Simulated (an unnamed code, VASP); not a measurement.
Ca in VASP and in the unnamed code

Contents of POSCAR:

```
Ca
1.0
   -2.2400000000      2.2400000000      2.1952000000
    2.2400000000     -2.2400000000      2.1952000000
    2.2400000000      2.2400000000     -2.1952000000
Ca
1
Direct
    0.0000000000      0.0000000000      0.0000000000
```

The input INCAR.step1:

```
SYSTEM = Ca
PREC = Accurate
ENCUT = 520
ISMEAR = 0
SIGMA = 0.15
LREAL = .FALSE.
LASPH = .TRUE.
NELM = 100
NBANDS = 11
GGA = PE
ALGO = Normal
EDIFF = 1E-4
LWAVE = .TRUE.
LCHARG = .FALSE.
```

Contents of INCAR.step2:

```
SYSTEM = Ca
PREC = Accurate
ENCUT = 520
EDIFF = 1E-6
ISMEAR = 0
SIGMA = 0.15
LREAL = .FALSE.
LASPH = .TRUE.
NELM = 100
ALGO = Normal
ISIF = 2
LWAVE = .FALSE.
LCHARG = .FALSE.
METAGGA = R2SCAN
LMIXTAU = .TRUE.
NBANDS = 11
ISTART = 1
```

Contents of KPOINTS:

```
regular mesh
0
G
  16 16 16
  0 0 0
```

Input for the unnamed code:

```yaml
crystal:
  lattice:
    - [-2.24, 2.24, 2.1952]
    - [2.24, -2.24, 2.1952]
    - [2.24, 2.24, -2.1952]
  atoms:
    - { symbol: Ca, position: [0.0, 0.0, 0.0] }
basis:
  ecutwfc: 500
kpoints:
  mp_grid: { grid: [16, 16, 16] }
hamiltonian:
  xc: r2scan
scf:
  occupations: { method: gaussian, width: 0.15 }
output:
  forces: true
  stress: true
  eigenvalues: true
```

Change from the starting cell: strain -0.0200 x Voigt [0, 0, 1, 0, 0, 0], atoms carried along.

Alike in both runs: task single point; functional r2SCAN; k mesh 16 × 16 × 16; occupations gaussian, width 0.15 eV; no spin polarisation.

|  | VASP | unnamed code |
| --- | --- | --- |
| version | VASP 6.6.1 | unnamed code |
| potentials or method | VASP PAW PBE potentials, release 64 (Ca_sv) | scalar-relativistic, plane waves, PAW |
| plane-wave cutoff (eV) | 520 | 500 |
| valence electrons in the cell | 10 | 10 |

```tsv
	VASP	unnamed code	unnamed code less VASP
gap on the k mesh at the Fermi level (eV)	none	none	-
pressure (GPa)	-0.3	-0.3	-0.05
```

VASP's potentials were made for PBE, not for r2SCAN. A gap of «none» marks a metal or a gap that the smearing closes. With one functional, cell and mesh, what is left measures potentials, basis and numerics.

How long it took:

- unnamed code: 18 s of wall time on 1 thread of an Arm Neoverse V1, started by `dft run input.yaml --threads 1 --pin off --max-ram 2560MiB --backend cpu --events-out ev --progress --plain --runs-dir out`.

Each time is that of a single run on a host shared with other jobs, which can slow it. A time includes anything else that the run computed. The unnamed code was a development build.
